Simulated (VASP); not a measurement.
The system is Y2Ge3.

```
CELL_PARAMETERS angstrom
4.39243 0.00000 0.00000
-2.19621 3.80395 0.00000
0.00000 0.00000 7.10729
ATOMIC_POSITIONS crystal
Y 0.00000 0.00000 0.27007
Y 0.00000 0.00000 0.72993
Ge 0.66667 0.33333 0.00000
Ge 0.66667 0.33333 0.50000
Ge 0.33333 0.66667 0.00000
```

Base run:

```yaml
Program: VASP 6.6.1
Functional: r2SCAN
Potentials_or_basis: VASP PAW PBE potentials, release 64 (Y_sv, Ge_d)
Cutoff: 520 eV
k_mesh: 7 × 7 × 4
Occupations: fermi-dirac, width 0.05 eV
Spin: no spin polarisation
```

Its results: band gap on the k mesh zero (bands 32 and 33 overlap by 1.43 eV); pressure -0.6 GPa; largest force 0.136 eV/Å.

Q: The run is repeated on the same cell with these changes: hubbard terms from none to Y d U = 2.0 eV. What comes out?

A: Band gap on the k mesh zero (bands 32 and 33 overlap by 1.56 eV); pressure 1.9 GPa; largest force 0.189 eV/Å.

Caveats: the PAW data sets were made with another functional, which shifts forces and pressure a little; U without spin polarisation on a metal has little footing (at least some runs); the U is typed as a test and isn't derived for this compound (at least some runs).

Wall times with 5 atoms in the input: r2SCAN single point, 4.4 min; r2SCAN+U single point, 4.7 min. They ran on one MPI rank of Intel Xeon 6975P-C (Granite Rapids). Launch command: `mpirun -np 1 vasp_std > vasp.out`. The times give a sense of scale, and aren't a controlled comparison. The hosts were shared with other jobs, which can slow a run.
